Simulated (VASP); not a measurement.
# Sc (Pm-3m) in VASP: density of states with PBE

Aim: the density of states of Sc with PBE.

Everything below comes from runs of VASP 6.6.1. Logs are shortened: lines on timing, memory, paths and dates and some standing lists are left out, and cuts for length are marked.

## 1. The cell of the first run

It takes space group Pm-3m (No. 221, cubic). The conventional cell has a = 2.968 Å, b = 2.968 Å, c = 2.968 Å, α = 90.00°, β = 90.00°, γ = 90.00°. Within 3.9 Å of Sc (site symmetry m-3m) lie 6 Sc at 2.97 Å.

## 2. Density of states, PBE

POSCAR

```
Sc
1.0
    2.9684644294      0.0000000000      0.0000000000
    0.0000000000      2.9684644294      0.0000000000
    0.0000000000      0.0000000000      2.9684644294
Sc
1
Direct
    0.0000000000      0.0000000000      0.0000000000
```

INCAR.step1

```
SYSTEM = Sc
PREC     = Accurate       ! precision mode
ENCUT    = 520            ! plane-wave cutoff, eV
EDIFF    = 1E-6           ! SCF threshold, eV
ISMEAR   = -1             ! smearing method
SIGMA    = 0.05           ! smearing width, eV
LREAL    = .FALSE.        ! projectors in reciprocal space
LASPH    = .TRUE.         ! aspherical terms in the spheres
NELM     = 80             ! most SCF steps
ALGO     = Normal         ! electronic algorithm
ISIF     = 2              ! what is computed and relaxed
LWAVE    = .FALSE.        ! write WAVECAR
LCHARG   = .TRUE.         ! write CHGCAR
LMAXMIX  = 4              ! l up to which the mixer works
GGA      = PE             ! functional
NBANDS   = 12             ! bands
```

KPOINTS.step1

```
Automatic mesh
0
G
  12 12 12
  0 0 0
```

INCAR.step2

```
SYSTEM = Sc
PREC     = Accurate       ! precision mode
ENCUT    = 520            ! plane-wave cutoff, eV
EDIFF    = 1E-6           ! SCF threshold, eV
ISMEAR   = -5             ! smearing method
SIGMA    = 0.05           ! smearing width, eV
LREAL    = .FALSE.        ! projectors in reciprocal space
LASPH    = .TRUE.         ! aspherical terms in the spheres
NELM     = 80             ! most SCF steps
ALGO     = Normal         ! electronic algorithm
ISIF     = 2              ! what is computed and relaxed
LWAVE    = .FALSE.        ! write WAVECAR
LCHARG   = .FALSE.        ! write CHGCAR
LMAXMIX  = 4              ! l up to which the mixer works
GGA      = PE             ! functional
LORBIT   = 10             ! projections on sites
NEDOS    = 1001           ! points of the DOS
ICHARG   = 11             ! starting density
```

KPOINTS.step2

```
Automatic mesh
0
G
  18 18 18
  0 0 0
```

Potentials or basis: VASP PAW PBE potentials, release 64 (Sc_sv).

The run is started by

```
cat potpaw_PBE.64/Sc_sv/POTCAR > POTCAR
cp INCAR.step1 INCAR
cp KPOINTS.step1 KPOINTS
mpirun -np 1 vasp_std > vasp.out
cp INCAR.step2 INCAR
cp KPOINTS.step2 KPOINTS
mpirun -np 1 vasp_std > vasp.out
```

OUTCAR:

```text
SYSTEM = Sc
   PREC = Accurate
   ENCUT = 520
   EDIFF = 1E-6
   ISMEAR = -5
   LREAL = .FALSE.
   LASPH = .TRUE.
   NELM = 80
   ISIF = 2
   GGA = PE
   LORBIT = 10
   ICHARG = 11

 ion  position               nearest neighbor table
   1  0.000  0.000  0.000-

  LATTYP: Found a simple cubic cell.
 ALAT       =     2.9684644294

  Lattice vectors:

 A1 = (   2.9684644294,   0.0000000000,   0.0000000000)
 A2 = (   0.0000000000,   2.9684644294,   0.0000000000)
 A3 = (   0.0000000000,   0.0000000000,   2.9684644294)

Analysis of symmetry for initial positions (statically):
=====================================================================
 Subroutine PRICEL returns:
 Original cell was already a primitive cell.

 Routine SETGRP: Setting up the symmetry group for a
 simple cubic supercell.

 Subroutine GETGRP returns: Found 48 space group operations
[... 9 lines left out ...]

 Routine SETGRP: Setting up the symmetry group for a
 simple cubic supercell.

 Subroutine GETGRP returns: Found 48 space group operations
[... 11 lines left out ...]
                                     Primitive cell

  volume of cell :      26.1575

  direct lattice vectors                    reciprocal lattice vectors
     2.968464429  0.000000000  0.000000000     0.336874510  0.000000000  0.000000000
     0.000000000  2.968464429  0.000000000     0.000000000  0.336874510  0.000000000
     0.000000000  0.000000000  2.968464429     0.000000000  0.000000000  0.336874510

  length of vectors
     2.968464429  2.968464429  2.968464429     0.336874510  0.336874510  0.336874510

  position of ions in fractional coordinates (direct lattice)
     0.000000000  0.000000000  0.000000000

  ion indices of the primitive-cell ions
   primitive index   ion index
                 1           1

----------------------------------------------------------------------------------------

 KPOINTS: Automatic mesh

Automatic generation of k-mesh.
 Grid dimensions read from file:
 generate k-points for:   18   18   18

 Generating k-lattice:

  Cartesian coordinates                     Fractional coordinates (reciprocal lattice)
     0.018715251  0.000000000  0.000000000     0.055555556  0.000000000  0.000000000
     0.000000000  0.018715251  0.000000000     0.000000000  0.055555556  0.000000000
     0.000000000  0.000000000  0.018715251     0.000000000  0.000000000  0.055555556

  Length of vectors
     0.018715251  0.018715251  0.018715251

  Shift w.r.t. Gamma in fractional coordinates (k-lattice)
     0.000000000  0.000000000  0.000000000

 TETIRR: Found   2900 inequivalent tetrahedra from    34992

 Subroutine IBZKPT returns following result:
 ===========================================

 Found    220 irreducible k-points:

 Following reciprocal coordinates:
            Coordinates               Weight
  0.000000  0.000000  0.000000      1.000000
  0.055556  0.000000  0.000000      6.000000
  0.111111  0.000000  0.000000      6.000000
  0.166667  0.000000  0.000000      6.000000
  0.222222  0.000000  0.000000      6.000000
  0.277778  0.000000  0.000000      6.000000
[... 16 lines left out ...]
  0.277778  0.111111  0.000000     24.000000
  0.333333  0.111111  0.000000     24.000000
 [... further k-points ...]
   k-points           NKPTS =    220   k-points in BZ     NKDIM =    220   number of bands    NBANDS=      9
   number of dos      NEDOS =   1001   number of ions     NIONS =      1
   total plane-waves  NPLWV =  13824
   dimension x,y,z NGX =    24 NGY =   24 NGZ =   24
   dimension x,y,z NGXF=    48 NGYF=   48 NGZF=   48
   ions per type =               1
   NGX,Y,Z   is equivalent  to a cutoff of  13.44, 13.44, 13.44 a.u.
   NGXF,Y,Z  is equivalent  to a cutoff of  26.88, 26.88, 26.88 a.u.
 SYSTEM =  Sc
   PREC   = accura    normal or accurate (medium, high low for compatibility)
   ISTART =      0    job   : 0-new  1-cont  2-samecut
   ICHARG =     11    charge: 1-file 2-atom 10-const
   ISPIN  =      1    spin polarized calculation?
   LNONCOLLINEAR =      F non collinear calculations
   LSORBIT =      F    spin-orbit coupling
   LASPH  =      T    aspherical Exc in radial PAW
   ENCUT  =  520.0 eV  38.22 Ry    6.18 a.u.   5.52  5.52  5.52*2*pi/ulx,y,z
   NELM   =     80;   NELMIN=  2; NELMDL=  0     # of ELM steps
   EDIFF  = 0.1E-05   stopping-criterion for ELM
   LREAL  =      F    real-space projection
[... 7 lines left out ...]
   TEBEG  =    0.0;   TEEND  =   0.0 temperature during run
   PSTRESS=    0.0 pullay stress
   NELECT =      11.0000    total number of electrons
   NUPDOWN=      -1.0000    fix difference up-down
   EMIN   =  10.00;   EMAX   =-10.00  energy-range for DOS
   EFERMI =   0.00;   METHOD = LEGACY
   ISMEAR =    -5;   SIGMA  =   0.05  broadening in eV -4-tet -1-fermi 0-gaus
   EFERMI_NEDOS =   21; number of points for ismear=-14 and -15
   IALGO  =     38    algorithm
   IMIX   =      4    mixing-type and parameters
     AMIX     =   0.40;   BMIX     =  1.00
     AMIX_MAG =   1.60;   BMIX_MAG =  1.00
  volume/ion in A,a.u.               =      26.16       176.52
  Fermi-wavevector in a.u.,A,eV,Ry     =   1.226518  2.317783 20.467871  1.504346
  Thomas-Fermi vector in A             =   2.361516
   LORBIT       =     10    0 simple, 1 ext, 2 COOP (PROOUT), +10 PAW based schemes
   GGA     = PE    functional components
   LHFCALC =     F    Hartree Fock is set to
   AEXX    =    0.0000 exact exchange contribution
   IVDW    =     0    specifies the selected vdW correction
   LEPSILON=     F    determine dielectric tensor
   LRPA    =     F    only Hartree local field effects (RPA)
 non-spin polarized calculation
 Fermi weights with tetrahedron method with Bloechl corrections
  energy-cutoff  :      520.00
  volume of cell :       26.16
 maximum number of plane-waves:       739
 NGX is ok and might be reduce to    24

 number of electron      10.9999998 magnetization

 Free energy of the ion-electron system (eV)
  ---------------------------------------------------
  ext. energy  EPLUGINS =         0.00000000
  ---------------------------------------------------
  free energy    TOTEN  =        -5.48158143 eV

  energy without entropy =       -5.48158143  energy(sigma->0) =       -5.48158143

 E-fermi :   3.4629     XC(G=0):  -9.5778

 val. band max:        3.4719124531   @ k =   0.3333   0.0556   0.0556
 cond. band min:       3.4394803177   @ k =   0.3889   0.3889   0.3889
 fundamental gap:     -0.0324321355
 Fermi energy:         3.4628637272

 k-point     1 :       0.0000    0.0000    0.0000
  band No.  band energies     occupation
      1     -46.2442      2.00000
      2     -24.6191      2.00000
      3     -24.6191      2.00000
      4     -24.6191      2.00000
      5      -1.5482      2.00000
      6       2.9636      2.00000
      7       2.9636      2.00000
      8       7.1948      0.00000
      9       7.1948      0.00000

 k-point     2 :       0.0556    0.0000    0.0000
  band No.  band energies     occupation
      1     -46.2423      2.00000
      2     -24.6351      2.00000
      3     -24.6178      2.00000
      4     -24.6178      2.00000
      5      -1.4854      2.00000
      6       2.9800      2.00000
      7       3.0020      2.00000
      8       7.1371      0.00000
      9       7.1874      0.00000

 k-point     3 :       0.1111    0.0000    0.0000
  band No.  band energies     occupation
      1     -46.2369      2.00000
      2     -24.6809      2.00000
      3     -24.6139      2.00000
      4     -24.6139      2.00000
      5      -1.3001      2.00000
      6       3.0277      2.00000
      7       3.1103      2.00000
      8       6.9769      0.00000
      9       6.9781      0.00000

 k-point     4 :       0.1667    0.0000    0.0000
  band No.  band energies     occupation
      1     -46.2287      2.00000
      2     -24.7506      2.00000
      3     -24.6079      2.00000
      4     -24.6079      2.00000
      5      -1.0011      2.00000
      6       3.1023      2.00000
      7       3.2679      2.08420
      8       6.7461      0.00000
      9       6.9696      0.00000

 k-point     5 :       0.2222    0.0000    0.0000
  band No.  band energies     occupation
      1     -46.2186      2.00000
      2     -24.8350      2.00000
      3     -24.6005      2.00000
      4     -24.6005      2.00000
      5      -0.6022      2.00000
      6       3.1963      2.00000
      7       3.4363      1.30247
      8       6.4832      0.00000
      9       6.4837      0.00000

 k-point     6 :       0.2778    0.0000    0.0000
  band No.  band energies     occupation
      1     -46.2078      2.00000
      2     -24.9238      2.00000
      3     -24.5927      2.00000
      4     -24.5927      2.00000
      5      -0.1212      2.00000
      6       3.2996      2.00514
      7       3.5578     -0.06343
      8       6.2236      0.00000
      9       6.2261      0.00000
[... 169 lines left out ...]
 k-point    21 :       0.1667    0.1111    0.0000
  band No.  band energies     occupation
      1     -46.2215      2.00000
      2     -24.7447      2.00000
      3     -24.6686      2.00000
      4     -24.6027      2.00000
      5      -0.7627      2.00000
      6       3.2112      2.00000
      7       3.3862      1.69314
      8       6.4854      0.00000
      9       6.8313      0.00000

 k-point    22 :       0.2222    0.1111    0.0000
  band No.  band energies     occupation
      1     -46.2114      2.00000
      2     -24.8286      2.00000
      3     -24.6608      2.00000
      4     -24.5954      2.00000
      5      -0.3723      2.00000
      6       3.3051      2.03832
      7       3.5621      0.02952
      8       6.2165      0.00000
      9       6.5060      0.00000

 k-point    23 :       0.2778    0.1111    0.0000
  band No.  band energies     occupation
      1     -46.2007      2.00000
      2     -24.9168      2.00000
      3     -24.6525      2.00000
      4     -24.5876      2.00000
      5       0.0976      2.00000
      6       3.4018      2.13230
      7       3.6844      0.00000
      8       5.9875      0.00000
      9       6.2533      0.00000

 k-point    24 :       0.3333    0.1111    0.0000
  band No.  band energies     occupation
      1     -46.1906      2.00000
      2     -24.9987      2.00000
      3     -24.6446      2.00000
      4     -24.5803      2.00000
      5       0.6260      2.00000
      6       3.4686      1.20662
      7       3.6900      0.00000
      8       5.8484      0.00000
      9       6.0289      0.00000

 [... further k-points ...]

------------------------ aborting loop because EDIFF is reached ----------------------------------------

  FORCE on cell =-STRESS in cart. coord.  units (eV):
  Direction    XX          YY          ZZ          XY          YZ          ZX
  --------------------------------------------------------------------------------------
  -------------------------------------------------------------------------------------
  Total       -0.0477244     -0.0477244     -0.0477244     -0.0000000      0.0000000     -0.0000000
  in kB       -2.9231824     -2.9231824     -2.9231824     -0.0000000      0.0000000     -0.0000000
  external PRESSURE =      -2.9231824 kB  Pullay stress =       0.0000000 kB

 VOLUME and BASIS-vectors are now :
 -----------------------------------------------------------------------------
  energy-cutoff  :      520.00
  volume of cell :       26.16
      direct lattice vectors                 reciprocal lattice vectors
     2.968464429  0.000000000  0.000000000     0.336874510  0.000000000  0.000000000
     0.000000000  2.968464429  0.000000000     0.000000000  0.336874510  0.000000000
     0.000000000  0.000000000  2.968464429     0.000000000  0.000000000  0.336874510

 POSITION                                       TOTAL-FORCE (eV/Angst)
 -----------------------------------------------------------------------------------
      0.00000      0.00000      0.00000         0.000000      0.000000      0.000000
 -----------------------------------------------------------------------------------
    total drift:                               -0.000000     -0.000000      0.000000

  FREE ENERGIE OF THE ION-ELECTRON SYSTEM (eV)
  ---------------------------------------------------
  free  energy   TOTEN  =        -5.4815814309 eV

  energy  without entropy=       -5.4815814309  energy(sigma->0) =       -5.48158143

 total charge

# of ion       s       p       d       tot
------------------------------------------
    1        2.276   6.068   1.105   9.449
```

It took 20 s on 1 thread of Intel Xeon 6975P-C, shared host; peak memory 0.18 GiB.

What came out:

```
Valence electrons inside the program's atomic spheres : Sc 9.45
```

Caveat: tetrahedron occupations give inexact forces and stress in metals.
